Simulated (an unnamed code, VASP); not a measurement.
**Ir2Pt: VASP beside the unnamed code**

INCAR

```
ALGO = Fast
EDIFF = 1E-7
EDIFFG = -0.01
ENCUT = 600
GGA = PE
IBRION = 2
ISIF = 3
ISMEAR = 0
LASPH = T
LCHARG = F
LREAL = F
LWAVE = F
NELM = 80
NSW = 100
PREC = Accurate
SIGMA = 0.1
```

File KPOINTS:

```
k-points
0
Gamma
  12 12 16
```

File POSCAR:

```
Ir2Pt
1.0
    4.3919990958      0.0000000000      0.0000000000
   -2.1959995479      3.8035827904      0.0000000000
    0.0000000000      0.0000000000      2.7592231754
Ir Pt
2 1
Direct
    0.3333333333      0.6666666667      0.5000000000
    0.6666666667      0.3333333333      0.5000000000
    0.0000000000      0.0000000000      0.0000000000
```

Input for the unnamed code:

```yaml
crystal:
  lattice:
    - [4.3919990958, 0.0, 0.0]
    - [-2.1959995479, 3.8035827904, 0.0]
    - [0.0, 0.0, 2.7592231754]
  atoms:
    - { symbol: Ir, position: [0.3333333333, 0.6666666667, 0.5] }
    - { symbol: Ir, position: [0.6666666667, 0.3333333333, 0.5] }
    - { symbol: Pt, position: [0.0, 0.0, 0.0] }
basis:
  ecutwfc: 420
kpoints:
  mp_grid: { grid: [12, 12, 16] }
hamiltonian:
  xc: pbe
scf:
  occupations: { method: gaussian, width: 0.1 }
output:
  forces: true
  stress: true
  eigenvalues: true
relax:
  adjacent_minimum: "off"
  f_tol: 0.01
  max_steps: 80
  cell: { stress_tol: 0.05 }
```

Alike in both runs: task relaxation of cell and atoms; functional PBE; k mesh 12 × 12 × 16; occupations gaussian, width 0.1 eV; no spin polarisation.

```csv
,VASP,unnamed code
version,VASP 6.6.1,unnamed code
potentials or method,"VASP PAW PBE potentials, release 64 (Ir, Pt)","scalar-relativistic, plane waves, PAW"
plane-wave cutoff (eV),600,420
valence electrons in the cell,28,52
```

The unnamed code gave:

```
gap on the k mesh at the Fermi level, each at its own relaxed structure (eV)  : none
relaxed volume (Å³/atom)                                                      : 15.33
relaxed length of the cell vector where the two differ most in proportion (Å) : 2.726
```

**Question.** Which values does VASP return?

**Answer.** gap on the k mesh at the Fermi level, each at its own relaxed structure (eV): none; relaxed volume (Å³/atom): 15.33; relaxed length of the cell vector where the two differ most in proportion (Å): 2.725.

A gap of «none» marks a metal or a gap that the smearing closes. VASP's potentials hold 28 valence electrons a cell and the unnamed code's 52, so a difference there can come from the potentials and not from the codes.

Spin-orbit coupling is off throughout.

Time and hardware:

- unnamed code: 70 s of wall time on 1 thread of an Intel Xeon Platinum 8375C (Ice Lake), started by `dft run input.yaml --threads 1 --pin off --max-ram 2560MiB --backend cpu --events-out ev --progress --plain --runs-dir out`.

Each time is that of a single run on a shared host, so it is rough. The unnamed code's time covers its whole relaxation, of 6 steps. The unnamed code was a development build.
